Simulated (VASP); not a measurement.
# SiTe2 in VASP: relaxation of the atoms with PBE+D3(BJ)

Aim: the relaxation of the atoms of SiTe2 with PBE+D3(BJ).

All numbers are computed with VASP 6.6.1; they aren't measurements. Logs are shortened: lines on timing, memory, paths and dates and some standing lists are left out, and cuts for length are marked.

## Step 1: The cell of the first run

The cell holds a slab with vacuum, 3 atoms: a = 3.376 Å, b = 3.376 Å, c = 32.000 Å, α = 90.00°, β = 90.00°, γ = 120.00°.

## Step 2: Relaxation of the atoms, PBE+D3(BJ) (biaxial strain -0.040)

INCAR

```
PREC     = Accurate       # precision mode
ENCUT    = 450            # plane-wave cutoff, eV
EDIFF    = 1E-7           # SCF threshold, eV
ISMEAR   = 0              # smearing method
SIGMA    = 0.1            # smearing width, eV
LREAL    = F              # projectors in reciprocal space
LASPH    = T              # aspherical terms in the spheres
NELM     = 120            # most SCF steps
ALGO     = Normal         # electronic algorithm
ISIF     = 2              # what is computed and relaxed
LWAVE    = F              # write WAVECAR
LCHARG   = F              # write CHGCAR
LDIPOL   = T            
IDIPOL   = 3            
DIPOL    = 0.5 0.5 0.500
GGA      = PE             # functional
IVDW     = 12             # dispersion correction
IBRION   = 2              # ionic algorithm
NSW      = 60             # ionic steps
EDIFFG   = -0.01          # ionic threshold
GGA_COMPAT= F            
NELMIN   = 4            
NELMDL   = -8
```

KPOINTS

```
Automatic mesh
0
Gamma
  15 15 1
```

POSCAR

```
SiTe2
1.0
    3.3764534778      0.0000000000      0.0000000000
   -1.6882267389      2.9240944864      0.0000000000
    0.0000000000      0.0000000000     32.0000000000
Si Te
1 2
Direct
    0.0000000000      0.0000000000      0.5000000000
    0.3333333333      0.6666666667      0.5597491178
    0.3333333333      0.6666666667      0.4402508822
```

Potentials or basis: VASP PAW PBE potentials, release 64 (Si, Te).

Command:

```console
$ cat potpaw_PBE.64/Si/POTCAR potpaw_PBE.64/Te/POTCAR > POTCAR
$ mpirun -np 1 vasp_std > vasp.out
```

OUTCAR:

```text
PREC = Accurate
   ENCUT = 450
   EDIFF = 1E-7
   ISMEAR = 0
   LREAL = F
   LASPH = T
   NELM = 120
   ISIF = 2
   GGA = PE
   IVDW = 12
   IBRION = 2
   NSW = 60
   EDIFFG = -0.01
   NELMIN = 4
   NELMDL = -8
 IVDW          = 12

 ion  position               nearest neighbor table
   1  0.000  0.000  0.500-   2 2.73   3 2.73   2 2.73   3 2.73   2 2.73   3 2.73
   2  0.333  0.667  0.560-   1 2.73   1 2.73   1 2.73
   3  0.333  0.667  0.440-   1 2.73   1 2.73   1 2.73

  LATTYP: Found a hexagonal cell.
 ALAT       =     3.3764534778
 C/A-ratio  =     9.4773999436

  Lattice vectors:

 A1 = (   3.3764534778,   0.0000000000,   0.0000000000)
 A2 = (  -1.6882267389,   2.9240944864,   0.0000000000)
 A3 = (   0.0000000000,   0.0000000000,  32.0000000000)

Analysis of symmetry for initial positions (statically):
=====================================================================
 Subroutine PRICEL returns:
 Original cell was already a primitive cell.

 Routine SETGRP: Setting up the symmetry group for a
 hexagonal supercell.

 Subroutine GETGRP returns: Found 12 space group operations
 (whereof 12 operations were pure point group operations)
 out of a pool of 24 trial point group operations.

The static configuration has the point symmetry D_3h.

Analysis of symmetry for dynamics (positions and initial velocities):
=====================================================================
 Subroutine PRICEL returns:
 Original cell was already a primitive cell.

 Routine SETGRP: Setting up the symmetry group for a
 hexagonal supercell.

 Subroutine GETGRP returns: Found 12 space group operations
 (whereof 12 operations were pure point group operations)
 out of a pool of 24 trial point group operations.

The dynamic configuration has the point symmetry D_3h.

 Subroutine INISYM returns: Found 12 space group operations
 (whereof 12 operations are pure point group operations),
 and found     1 'primitive' translations

----------------------------------------------------------------------------------------

                                     Primitive cell

  volume of cell :     315.9382

  direct lattice vectors                    reciprocal lattice vectors
     3.376453478  0.000000000  0.000000000     0.296168748  0.170993107  0.000000000
    -1.688226739  2.924094486  0.000000000     0.000000000  0.341986213  0.000000000
[... 107 lines left out ...]
     AMIX_MAG =   1.60;   BMIX_MAG =  1.00
  volume/ion in A,a.u.               =     105.31       710.69
  Fermi-wavevector in a.u.,A,eV,Ry     =   0.605686  1.144580  4.991370  0.366855
  Thomas-Fermi vector in A             =   1.659501
   LORBIT       =      0    0 simple, 1 ext, 2 COOP (PROOUT), +10 PAW based schemes
   GGA     = PE    functional components
   LHFCALC =     F    Hartree Fock is set to
   AEXX    =    0.0000 exact exchange contribution
   IVDW    =    12    specifies the selected vdW correction
   LEPSILON=     F    determine dielectric tensor
   LRPA    =     F    only Hartree local field effects (RPA)
 conjugate gradient relaxation of ions
 non-spin polarized calculation
 Gauss-broadening in eV      SIGMA  =   0.10
  energy-cutoff  :      450.00
  volume of cell :      315.94
 maximum number of plane-waves:      6884
 NGX is ok and might be reduce to    24
   NGX = 11   NGY = 11   NGZ =111

--------------------------------------- Ionic step        1  -------------------------------------------

 number of electron      16.0000000 magnetization

 Free energy of the ion-electron system (eV)
  ---------------------------------------------------
  ext. energy  EPLUGINS =         0.00000000
  ---------------------------------------------------
  free energy    TOTEN  =       -10.60057371 eV

  energy without entropy =      -10.59435140  energy(sigma->0) =      -10.59746256

------------------------ aborting loop because EDIFF is reached ----------------------------------------

 Edisp (eV)   -1.08311

 E8    (eV) :    -0.5048
[... 108 lines left out ...]
  FREE ENERGIE OF THE ION-ELECTRON SYSTEM (eV)
  ---------------------------------------------------
  free  energy   TOTEN  =       -11.6897144014 eV

  energy  without entropy=      -11.6824277695  energy(sigma->0) =      -11.68607109

 dipolmoment           0.000000      0.000000      0.000000 electrons x Angstroem

--------------------------------------- Ionic step        4  -------------------------------------------

 number of electron      16.0000001 magnetization

 dipolmoment           0.000000      0.000000     -0.000000 electrons x Angstroem

 Free energy of the ion-electron system (eV)
  ---------------------------------------------------
  ext. energy  EPLUGINS =         0.00000000
  ---------------------------------------------------
  free energy    TOTEN  =       -10.61414329 eV

  energy without entropy =      -10.60688843  energy(sigma->0) =      -10.61051586

 E-fermi :  -1.3261     XC(G=0):  -2.6705

 val. band max:       -1.4224246111   @ k =   0.4667   0.0000   0.0000
 cond. band min:      -1.2891250463   @ k =   0.2667   0.1333   0.0000
 fundamental gap:      0.1332995649
 Fermi energy:        -1.3261249823

 k-point     1 :       0.0000    0.0000    0.0000
  band No.  band energies     occupation
      1     -15.6954      2.00000
      2     -14.5684      2.00000
      3      -9.4003      2.00000
      4      -5.4778      2.00000
      5      -0.5903      0.00000
      6      -0.2246      0.00000
      7      -0.2246      0.00000
      8       0.9251      0.00000
      9       0.9251      0.00000
     10       2.1032      0.00000
     11       2.6952      0.00000
     12       2.6952      0.00000
[... 331 lines left out ...]
 k-point    24 :       0.4000    0.2000    0.0000
  band No.  band energies     occupation
      1     -12.4596      2.00000
      2     -11.7118      2.00000
      3      -9.3686      2.00000
      4      -7.0391      2.00000
      5      -6.1014      2.00000
      6      -5.2159      2.00000
      7      -4.1872      2.00000
      8      -2.8031      2.00000
      9      -2.4345      2.00000
     10      -0.0403      0.00000
     11       1.5587      0.00000
     12       3.2524      0.00000

 [... further k-points ...]

------------------------ aborting loop because EDIFF is reached ----------------------------------------

 vacuum level on the upper side and lower side of the slab       (xc-potential included)        -0.101        -0.101

 Edisp (eV)   -1.07560

 E8    (eV) :    -0.5009

  FORCE on cell =-STRESS in cart. coord.  units (eV):
  Direction    XX          YY          ZZ          XY          YZ          ZX
  --------------------------------------------------------------------------------------
  -------------------------------------------------------------------------------------
  Total       3.11175     3.11175    -0.00862     0.00000     0.00000     0.00000
  in kB      15.78023    15.78023    -0.04370     0.00000     0.00000     0.00000
  external pressure =       10.51 kB  Pullay stress =        0.00 kB
[... 18 lines left out ...]
  FREE ENERGIE OF THE ION-ELECTRON SYSTEM (eV)
  ---------------------------------------------------
  free  energy   TOTEN  =       -11.6897477196 eV

  energy  without entropy=      -11.6824928519  energy(sigma->0) =      -11.68612029

 reached required accuracy - stopping structural energy minimisation

 vacuum level on the upper side and lower side of the slab         2.762         2.762
```

OSZICAR:

```text
N       E                     dE             d eps       ncg     rms          rms(c)
DAV:   1     0.105993926235E+03    0.10599E+03   -0.42744E+03   648   0.805E+02
DAV:   2    -0.122021602491E+01   -0.10721E+03   -0.98434E+02  1108   0.134E+02
DAV:   3    -0.105094539460E+02   -0.92892E+01   -0.91492E+01   852   0.527E+01
DAV:   4    -0.107677292347E+02   -0.25828E+00   -0.25774E+00   936   0.108E+01
[... 49 lines left out ...]
DAV:   4    -0.106141415499E+02   -0.98664E-06   -0.36180E-07   748   0.415E-03    0.233E-03
DAV:   5    -0.106141424910E+02   -0.94101E-06   -0.60784E-08   564   0.180E-03    0.513E-04
DAV:   6    -0.106141427944E+02   -0.30343E-06   -0.12490E-08   596   0.854E-04    0.341E-04
DAV:   7    -0.106141433641E+02   -0.56974E-06   -0.27864E-08   512   0.796E-04    0.210E-04
DAV:   8    -0.106141432941E+02    0.69973E-07   -0.33936E-09   508   0.430E-04
   4 F= -.11689748E+02 E0= -.11686120E+02  d E =-.605985E-02
```

CONTCAR:

```text
SiTe2
   1.00000000000000
     3.3764534778000002    0.0000000000000000    0.0000000000000000
    -1.6882267389000001    2.9240944864000000    0.0000000000000000
     0.0000000000000000    0.0000000000000000   32.0000000000000000
  Si              Te
     1     2
Direct
     0.0000000000000000    0.0000000000000000    0.5000000000000000
     0.3333333332999970    0.6666666667000030    0.5605659888670794
     0.3333333332999970    0.6666666667000030    0.4394340111329207

  0.00000000E+00  0.00000000E+00  0.00000000E+00
  0.00000000E+00  0.00000000E+00  0.00000000E+00
  0.00000000E+00  0.00000000E+00  0.00000000E+00
```

Wall time 9.7 min (1 thread of Intel Xeon 8259CL, shared host); peak memory 0.39 GiB.

Results:

```
Free energy                : -11.6897 eV
Energy gained by relaxing  : 2.0 meV/atom
Ionic steps                : 4
Band gap on the k mesh     : zero (bands 8 and 9 overlap by 3.50 eV)
Dispersion energy per atom : -0.359 eV
```

The path:
| step | energy change (eV) | largest force (eV/Å) | pressure (GPa) |
| --- | --- | --- | --- |
| 1 | 0.0000 | 0.2421 | 1.25 |
| 2 | -0.0043 | 0.1273 | 1.16 |
| 3 | -0.0060 | 0.0152 | 1.04 |
| 4 | -0.0061 | 0.0007 | 1.05 |

Final structure:
```xyz
3
Lattice="3.3765 0.0000 0.0000 -1.6882 2.9241 0.0000 0.0000 0.0000 32.0000" Properties=species:S:1:pos:R:3 pbc="T T T"
Si    0.0000    0.0000   16.0000
Te    0.0000    1.9494   17.9381
Te    0.0000    1.9494   14.0619
```

Levels at points of the mesh, in eV from the Fermi level:
| k point | band 6 | band 7 | band 8 | band 9 | band 10 | band 11 |
| --- | --- | --- | --- | --- | --- | --- |
| (0.00, 0.00, 0.00) | 1.10 | 1.10 | 2.25 | 2.25 | 3.43 | 4.02 |

Caveat: the cell differs from its parent crystal (biaxial strain -0.040); spin-orbit coupling is left out, which moves the levels of the heavy elements.

The gap in the log of VASP goes by the Fermi energy; the results here count the filled bands.